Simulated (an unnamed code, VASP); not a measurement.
## One calculation of CsEu, two programs

```xyz
2
Lattice="4.4644 0.0000 0.0000 -2.2322 3.8663 0.0000 0.0000 0.0000 8.0086" Properties=species:S:1:pos:R:3 pbc="T T T"
Eu    2.2322    1.2888    0.0000
Cs    0.0000    0.0000    4.0043
```

Alike in both runs: task single point; functional PBE; k mesh 6 × 6 × 3; occupations fermi-dirac, width 0.05 eV; collinear spin; fixed moment 5.2 μB.

```csv
,VASP,unnamed code
version,VASP 6.6.1,unnamed code
potentials or method,"VASP PAW PBE potentials, release 64 (Eu, Cs_sv)",unnamed-code PAW
plane-wave cutoff (eV),520,420
valence electrons in the cell,26,26
```

The unnamed code gave:

```
pressure (GPa)                                                : -0.2
traceless stress, the component that is largest in VASP (GPa) : 0.26
net moment per atom (μB)                                      : 2.60
size of the moment on the site where the two differ most (μB) : 0.28
```

Question: Which values does VASP return?

Answer: Pressure (GPa): -0.4; traceless stress, the component that is largest in VASP (GPa): 0.28; net moment per atom (μB): 2.60; size of the moment on the site where the two differ most (μB): 0.08.

Site moments also hang on the region over which each program counts them. The functional is the same, so the differences come from potentials, cutoffs and numerics.

Spin-orbit coupling is off throughout.

How long it took:

|  | VASP | unnamed code |
| --- | --- | --- |
| wall time | not given | 16 s |
| run on | 1 core | 2 threads |
| processor | virtual AMD Turin | Intel Xeon Platinum 8375C (Ice Lake) |
| launch command | `mpirun -np 1 vasp_std > vasp.out` | `dft run input.yaml --threads 2 --pin off --max-ram 5632MiB --backend cpu --events-out ev --progress --plain --runs-dir out` |

Each run was timed once on a host shared with other jobs, which can slow it. A run may also have computed things that aren't shown. The unnamed code was a development build. These times show the scale of the cost.
